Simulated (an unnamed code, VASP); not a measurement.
**One calculation of Cu16H2O, two programs**

The input INCAR:

```
PREC = Accurate ; ENCUT = 520
EDIFF = 1E-6 ; ISMEAR = 1
SIGMA = 0.1 ; LREAL = False
LASPH = True ; NELM = 120
ALGO = Normal ; ISIF = 2
LWAVE = False ; LCHARG = False
GGA = PE ; IVDW = 12
NBANDS = 107 ; GGA_COMPAT = False
NELMDL = -8
```

Contents of KPOINTS:

```
Automatic mesh
0
Gamma
  2 2 1
```

Contents of POSCAR:

```
Cu16H2O
1.0
    5.1053109602      0.0000000000      0.0000000000
    0.0000000000      5.1053109602      0.0000000000
    0.0000000000      0.0000000000     21.9150000000
Cu O H
16 1 2
Direct
    0.2500000000      0.2500000000      0.1140771200
    0.7500000000      0.2500000000      0.1140771200
    0.2500000000      0.7500000000      0.1140771200
    0.7500000000      0.7500000000      0.1140771200
    0.0000000000      0.0000000000      0.1964407900
    0.5000000000      0.0000000000      0.1964407900
    0.0000000000      0.5000000000      0.1964407900
    0.5000000000      0.5000000000      0.1964407900
    0.2485694200      0.2482341200      0.2776732900
    0.7515208700      0.2482241400      0.2776559500
    0.2484754500      0.7518608900      0.2776818200
    0.7516044500      0.7518703500      0.2776826000
   -0.0001620500      0.0035648300      0.3608099500
    0.5000055300      0.0003283000      0.3560705000
    0.0000976700      0.4987349400      0.3555891600
    0.5001925900      0.5008288100      0.3567305600
    0.0006333700     -0.0856247200      0.4640437400
    0.1557401400     -0.1980151100      0.4628906300
    0.8549895400      0.7900259800      0.4623581400
```

Input for the unnamed code:

```yaml
crystal:
  lattice:
    - [5.1053109602, 0.0, 0.0]
    - [0.0, 5.1053109602, 0.0]
    - [0.0, 0.0, 21.915]
  atoms:
    - { symbol: Cu, position: [0.25, 0.25, 0.11407712] }
    - { symbol: Cu, position: [0.75, 0.25, 0.11407712] }
    - { symbol: Cu, position: [0.25, 0.75, 0.11407712] }
    - { symbol: Cu, position: [0.75, 0.75, 0.11407712] }
    - { symbol: Cu, position: [0.0, 0.0, 0.19644079] }
    - { symbol: Cu, position: [0.5, 0.0, 0.19644079] }
    - { symbol: Cu, position: [0.0, 0.5, 0.19644079] }
    - { symbol: Cu, position: [0.5, 0.5, 0.19644079] }
    - { symbol: Cu, position: [0.24856942, 0.24823412, 0.27767329] }
    - { symbol: Cu, position: [0.75152087, 0.24822414, 0.27765595] }
    - { symbol: Cu, position: [0.24847545, 0.75186089, 0.27768182] }
    - { symbol: Cu, position: [0.75160445, 0.75187035, 0.2776826] }
    - { symbol: Cu, position: [-0.00016205, 0.00356483, 0.36080995] }
    - { symbol: Cu, position: [0.50000553, 0.0003283, 0.3560705] }
    - { symbol: Cu, position: [9.767e-05, 0.49873494, 0.35558916] }
    - { symbol: Cu, position: [0.50019259, 0.50082881, 0.35673056] }
    - { symbol: O, position: [0.00063337, -0.08562472, 0.46404374] }
    - { symbol: H, position: [0.15574014, -0.19801511, 0.46289063] }
    - { symbol: H, position: [0.85498954, 0.79002598, 0.46235814] }
hamiltonian:
  xc: pbe
  dispersion: d3bj
kpoints:
  mp_grid: { grid: [2, 2, 1] }
scf:
  occupations: { method: methfessel_paxton, width: 0.1 }
  max_iter: 140
  lower_state_search: "off"
output:
  forces: true
```

Alike in both runs: task single point; functional PBE; dispersion D3(BJ); k mesh 2 × 2 × 1; occupations methfessel-paxton of order 1, width 0.1 eV; no spin polarisation.

|  | VASP | unnamed code |
| --- | --- | --- |
| version | VASP 6.6.1 | unnamed code |
| potentials or method | VASP PAW PBE potentials, release 64 (Cu, O, H) | scalar-relativistic, plane waves, PAW |
| plane-wave cutoff (eV) | 520 | 420 |
| valence electrons in the cell | 184 | 312 |

```tsv
	VASP	unnamed code	unnamed code less VASP
rms of the force components (eV/Å)	0.112	0.116	+0.0044
```

Atom by atom the forces differ by 0.027 eV/Å (rms over components). VASP's potentials hold 184 valence electrons a cell and the unnamed code's 312, so a difference there can come from the potentials and not from the codes.

The k mesh is coarse, so the values compare programs but aren't converged.

How long it took:

- unnamed code: 17 s of wall time on 4 threads of an Intel Xeon at 2.5 GHz (Skylake/Cascade Lake), started by `dft run input.yaml --threads 4 --pin off --max-ram 8192MiB --backend cpu --events-out ev --progress --plain --runs-dir out`.

Each time is that of a single run on a host shared with other jobs, which can slow it. A run may also have computed things that aren't shown. The unnamed code was a development build. These times show the scale of the cost.
